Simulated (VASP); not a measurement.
# Yb (Im-3m) in VASP: a series of runs, part 2 of 2

VASP 6.6.1.

## 4. Single point, PBEsol, collinear spin, ferromagnetic start

This run uses another cell than the first one, of 24.37 Å³/atom.

INCAR reads:

```
PREC = Accurate
ENCUT = 520
EDIFF = 1E-7
ISMEAR = -1
SIGMA = 0.05
LREAL = False
LASPH = True
NELM = 150
ALGO = Normal
ISIF = 2
LWAVE = False
LCHARG = True
ISPIN = 2
MAGMOM = 1
LORBIT = 11
LMAXMIX = 6
GGA = PS
LELF = True
LVHAR = True
NBANDS = 22
```

KPOINTS reads:

```
regular mesh
0
Gamma
  9 9 9
```

POSCAR reads:

```
Yb
1.0
   -1.8263067213      1.8263067213      1.8263067213
    1.8263067213     -1.8263067213      1.8263067213
    1.8263067213      1.8263067213     -1.8263067213
Yb
1
Direct
    0.0000000000      0.0000000000      0.0000000000
```

Potentials or basis: VASP PAW PBE potentials, release 64 (Yb).

Run with:

```bash
cat potpaw_PBE.64/Yb/POTCAR > POTCAR
mpirun -np 1 vasp_std > vasp.out
```

OUTCAR:

```text
PREC = Accurate
   ENCUT = 520
   EDIFF = 1E-7
   ISMEAR = -1
   LREAL = False
   LASPH = True
   NELM = 150
   ISIF = 2
   ISPIN = 2
   LORBIT = 11
   GGA = PS

 ion  position               nearest neighbor table
   1  0.000  0.000  0.000-

  LATTYP: Found a body centered cubic cell.
 ALAT       =     3.6526134426

  Lattice vectors:

 A1 = (  -1.8263067213,   1.8263067213,   1.8263067213)
 A2 = (   1.8263067213,  -1.8263067213,   1.8263067213)
 A3 = (   1.8263067213,   1.8263067213,  -1.8263067213)

Analysis of symmetry for initial positions (statically):
=====================================================================
 Subroutine PRICEL returns:
 Original cell was already a primitive cell.

 Routine SETGRP: Setting up the symmetry group for a
 body centered cubic supercell.

 Subroutine GETGRP returns: Found 48 space group operations
 (whereof 48 operations were pure point group operations)
 out of a pool of 48 trial point group operations.

The static configuration has the point symmetry O_h .

Analysis of symmetry for dynamics (positions and initial velocities):
=====================================================================
 Subroutine PRICEL returns:
 Original cell was already a primitive cell.

 Routine SETGRP: Setting up the symmetry group for a
 body centered cubic supercell.

 Subroutine GETGRP returns: Found 48 space group operations
 (whereof 48 operations were pure point group operations)
 out of a pool of 48 trial point group operations.

The dynamic configuration has the point symmetry O_h .

Analysis of structural, dynamic, and magnetic symmetry:
=====================================================================
 Subroutine PRICEL returns:
 Original cell was already a primitive cell.

 Routine SETGRP: Setting up the symmetry group for a
 body centered cubic supercell.

 Subroutine GETGRP returns: Found 48 space group operations
 (whereof 48 operations were pure point group operations)
[... 132 lines left out ...]
  energy-cutoff  :      520.00
  volume of cell :       24.37
 maximum number of plane-waves:       678
   NGX = 11   NGY = 11   NGZ = 11

 number of electron      24.0000016 magnetization      -0.0000330

 number of electron      24.0000016 magnetization       0.0002116

 Free energy of the ion-electron system (eV)
  ---------------------------------------------------
  ext. energy  EPLUGINS =         0.00000000
  ---------------------------------------------------
  free energy    TOTEN  =        -3.76332497 eV

  energy without entropy =       -3.75373215  energy(sigma->0) =       -3.75852856

 E-fermi :   2.7234     XC(G=0): -11.4807

 val. band max:        2.6489889706   @ k =   0.3333   0.2222   0.1111
 cond. band min:       2.7643120950   @ k =  -0.4444  -0.4444   0.2222
 fundamental gap:      0.1153231243
 Fermi energy:         2.7233731487

 spin component 1

 k-point     1 :       0.0000    0.0000    0.0000
  band No.  band energies     occupation
      1     -48.7539      1.00000
      2     -20.5097      1.00000
      3     -20.5097      1.00000
      4     -20.5097      1.00000
      5      -3.1148      1.00000
      6       2.0914      1.00000
[... 589 lines left out ...]
     21      21.3572      0.00000
     22      24.4758      0.00000

 [... further k-points ...]

 spin component 2

 k-point     1 :       0.0000    0.0000    0.0000
  band No.  band energies     occupation
      1     -48.7538      1.00000
      2     -20.5096      1.00000
      3     -20.5096      1.00000
      4     -20.5096      1.00000
      5      -3.1149      1.00000
      6       2.0917      1.00000
[... 589 lines left out ...]
     21      21.3571      0.00000
     22      24.4758      0.00000

 [... further k-points ...]

------------------------ aborting loop because EDIFF is reached ----------------------------------------

  FORCE on cell =-STRESS in cart. coord.  units (eV):
  Direction    XX          YY          ZZ          XY          YZ          ZX
  --------------------------------------------------------------------------------------
  -------------------------------------------------------------------------------------
  Total        1.4569121      1.4569121      1.4569121      0.0000000      0.0000000     -0.0000000
  in kB       95.7993969     95.7993969     95.7993969      0.0000000      0.0000000     -0.0000000
  external PRESSURE =      95.7993969 kB  Pullay stress =       0.0000000 kB

 VOLUME and BASIS-vectors are now :
 -----------------------------------------------------------------------------
  energy-cutoff  :      520.00
  volume of cell :       24.37
      direct lattice vectors                 reciprocal lattice vectors
    -1.826306721  1.826306721  1.826306721     0.000000000  0.273776576  0.273776576
     1.826306721 -1.826306721  1.826306721     0.273776576  0.000000000  0.273776576
     1.826306721  1.826306721 -1.826306721     0.273776576  0.273776576  0.000000000

 POSITION                                       TOTAL-FORCE (eV/Angst)
 -----------------------------------------------------------------------------------
      0.00000      0.00000      0.00000         0.000000      0.000000      0.000000
 -----------------------------------------------------------------------------------
    total drift:                                0.000000      0.000000      0.000000

  FREE ENERGIE OF THE ION-ELECTRON SYSTEM (eV)
  ---------------------------------------------------
  free  energy   TOTEN  =        -3.7633249719 eV

  energy  without entropy=       -3.7537321490  energy(sigma->0) =       -3.75852856

 total charge

# of ion       s       p       d       f       tot
--------------------------------------------------
    1        2.276   6.013   0.527  13.518  22.333

 magnetization (x)

# of ion       s       p       d       f       tot
--------------------------------------------------
    1        0.000  -0.000  -0.000   0.000   0.000
```

stdout:

```text
POSCAR found type information on POSCAR Yb
 POSCAR found :  1 types and       1 ions
 scaLAPACK will be used
 -----------------------------------------------------------------------------
|                                                                             |
|                                                                             |
|     You enforced a specific xc type in the INCAR file but a different       |
|     I HOPE YOU KNOW WHAT YOU ARE DOING!                                     |
|                                                                             |
 -----------------------------------------------------------------------------

 LDA part: xc-table for (Slater+PW92), standard interpolation
 POSCAR, INCAR and KPOINTS ok, starting setup
 FFT: planning ... GRIDC
 FFT: planning ... GRID_SOFT
 FFT: planning ... GRID
 WAVECAR not read
 entering main loop
```

Wall time 50 s (1 thread of Intel Xeon Platinum 8259CL at 2.50GHz (Skylake/Cascade Lake), shared host); peak memory 0.17 GiB.

What came out:

```
Free energy                                           : -3.7633 eV
Pressure                                              : 9.6 GPa
Band gap on the k mesh                                : zero (filled and empty bands overlap)
Net moment                                            : 0.00 μB per cell
Valence electrons inside the program's atomic spheres : Yb 22.33
```

Caveat: the cell stands under pressure; the PAW data sets were made with another functional, which shifts forces and pressure a little; spin-orbit coupling is left out, which moves the levels of the heavy elements. The state reached can hang on the start; a lower one may exist.

## 5. Single point, PBEsol, collinear spin, ferromagnetic start

This run uses another cell than the first one, of 27.03 Å³/atom.

Changes to INCAR since step 4:

```diff
@@ -2,3 +2,3 @@
 ENCUT = 520
-EDIFF = 1E-7
+EDIFF = 1E-6
 ISMEAR = -1
```

KPOINTS is that of step 4.

POSCAR reads:

```
Yb
1.0
   -1.8905605017      1.8905605017      1.8905605017
    1.8905605017     -1.8905605017      1.8905605017
    1.8905605017      1.8905605017     -1.8905605017
Yb
1
Direct
    0.0000000000      0.0000000000      0.0000000000
```

Run with:

```bash
cat potpaw_PBE.64/Yb/POTCAR > POTCAR
mpirun -np 1 vasp_std > vasp.out
```

It took 60 s on 1 thread of Intel Xeon Platinum 8259CL at 2.50GHz (Skylake/Cascade Lake), shared host; peak memory 0.18 GiB.

It converged, with:

* Free energy: -3.8843 eV
* Pressure: 3.8 GPa
* Band gap on the k mesh: zero (filled and empty bands overlap)
* Net moment: 0.00 μB per cell
* Valence electrons inside the program's atomic spheres: Yb 22.25

Levels at points of the mesh, in eV from the Fermi level:
Spin up:
```csv
k point,band 10,band 11,band 12,band 13,band 14,band 15
"(0.00, 0.00, 0.00)",-0.32,-0.32,-0.27,3.23,3.23,3.23
```
Spin down:
```tsv
k point	band 8	band 9	band 10	band 11	band 12	band 13	band 14	band 15	band 16	band 17
(0.00, 0.00, 0.00)	-0.55	-0.32	-0.32	-0.32	-0.27	3.23	3.23	3.23	5.72	5.72
```

Caveat: the cell stands under pressure; the PAW data sets were made with another functional, which shifts forces and pressure a little; spin-orbit coupling is left out, which moves the levels of the heavy elements. The state reached can hang on the start; a lower one may exist.

## 6. The runs side by side

| cell | gap on the mesh (eV) | pressure (GPa) | moment (μB) |
| --- | --- | --- | --- |
| a = 2.920 Å, angles 109.5°, 1 atom | none | 30.2 | 0.00 |
| a = 3.018 Å, angles 109.5°, 1 atom | none | 19.9 | 0.00 |
| a = 3.163 Å, angles 109.5°, 1 atom | none | 9.6 | 0.00 |
| a = 3.275 Å, angles 109.5°, 1 atom | none | 3.8 | 0.00 |

Alike in all rows: task single point; level PBEsol; potentials or basis VASP PAW PBE potentials, release 64 (Yb); spin collinear, ferromagnetic start; k mesh 9 × 9 × 9; cutoff (eV) 520; smearing fermi-dirac 0.05 eV.

Caveats: the cell stands under pressure; the PAW data sets were made with another functional, which shifts forces and pressure a little; spin-orbit coupling is left out, which moves the levels of the heavy elements.

Absolute energies hang on the potentials; compare differences alone.

The gap in the log of VASP goes by the Fermi energy; the results here count the filled bands.